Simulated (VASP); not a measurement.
**CdO: single point with r2SCAN**

Crystal: CdO.

```
Cd O
1.0
     0.00000    2.34780    2.34780
     2.34780    0.00000    2.34780
     2.34780    2.34780    0.00000
Cd O
1 1
Cartesian
  0.0000 0.0000 0.0000
  2.3478 2.3478 2.3478
```

```json
{
  "Program": "VASP 6.6.1",
  "Task": "single point",
  "Functional": "r2SCAN",
  "Potentials or basis": "VASP PAW PBE potentials, release 64 (Cd, O)",
  "Cutoff": "660 eV",
  "k mesh": "7 × 7 × 7",
  "Occupations": "fermi-dirac, width 0.003 eV",
  "Spin": "no spin polarisation"
}
```

```json
{"Pressure": "2.6 GPa", "Band gap on the k mesh": "0.14 eV (least direct gap 1.44 eV)"}
```

Levels at points of the mesh, in eV from the valence-band top:
```csv
k point,band 7,band 8,band 9,band 10,band 11,band 12
"(0.00, 0.00, 0.00)",-1.30,-1.30,-1.30,0.14,15.78,17.85
```

Run time: 97 s on 1 thread of Intel Xeon 8259CL, with other jobs on the host, peak memory 0.17 GiB.

Caveat: semilocal functionals underestimate gaps, and a narrow one can read as zero; the PAW data sets were made with another functional, which shifts forces and pressure a little; an odd mesh through Γ misses points on the zone boundary, where band edges can lie.
